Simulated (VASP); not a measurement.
A run of VASP 6.6.1:

File POSCAR:

```
PIr2
1.0
    0.0000000000      2.7675000000      2.7675000000
    2.7675000000      0.0000000000      2.7675000000
    2.7675000000      2.7675000000      0.0000000000
Ir P
2 1
Direct
    0.2500000000      0.2500000000      0.2500000000
    0.7500000000      0.7500000000      0.7500000000
    0.0000000000      0.0000000000      0.0000000000
```

INCAR.step1

```
SYSTEM = PIr2
  PREC = Accurate
  ENCUT = 520
  ISMEAR = -1
  SIGMA = 0.03
  LREAL = .FALSE.
  LASPH = .TRUE.
  NELM = 150
  ISPIN = 2
  MAGMOM = 0 0 0
  LMAXMIX = 4
  NBANDS = 22
  GGA = PE
  ALGO = Normal
  EDIFF = 1E-4
  LWAVE = .TRUE.
  LCHARG = .FALSE.
```

File INCAR.step2:

```
SYSTEM = PIr2
  PREC = Accurate
  ENCUT = 520
  EDIFF = 1E-6
  ISMEAR = -1
  SIGMA = 0.03
  LREAL = .FALSE.
  LASPH = .TRUE.
  NELM = 150
  ALGO = Normal
  ISIF = 2
  LWAVE = .FALSE.
  LCHARG = .TRUE.
  ISPIN = 2
  MAGMOM = 0 0 0
  LORBIT = 11
  LMAXMIX = 4
  METAGGA = R2SCAN
  LMIXTAU = .TRUE.
  LELF = .TRUE.
  LVHAR = .TRUE.
  NBANDS = 22
  ISTART = 1
```

Contents of KPOINTS:

```
regular mesh
0
G
  7 7 7
  0 0 0
```

Potentials or basis: VASP PAW PBE potentials, release 64 (Ir, P).

Run with:

```console
$ cat potpaw_PBE.64/Ir/POTCAR potpaw_PBE.64/P/POTCAR > POTCAR
$ cp INCAR.step1 INCAR
$ mpirun -np 1 vasp_std > vasp.out
$ cp INCAR.step2 INCAR
$ mpirun -np 1 vasp_std > vasp.out
```

Hardware: 1 thread of Intel(R) Xeon(R) Platinum 8488C (Sapphire Rapids) (shared host).

Task: How long does it take, and how much memory?

Result: It took 2.4 min on 1 thread of Intel(R) Xeon(R) Platinum 8488C (Sapphire Rapids) (shared host), peak memory 0.21 GiB. Counts: k points 20.
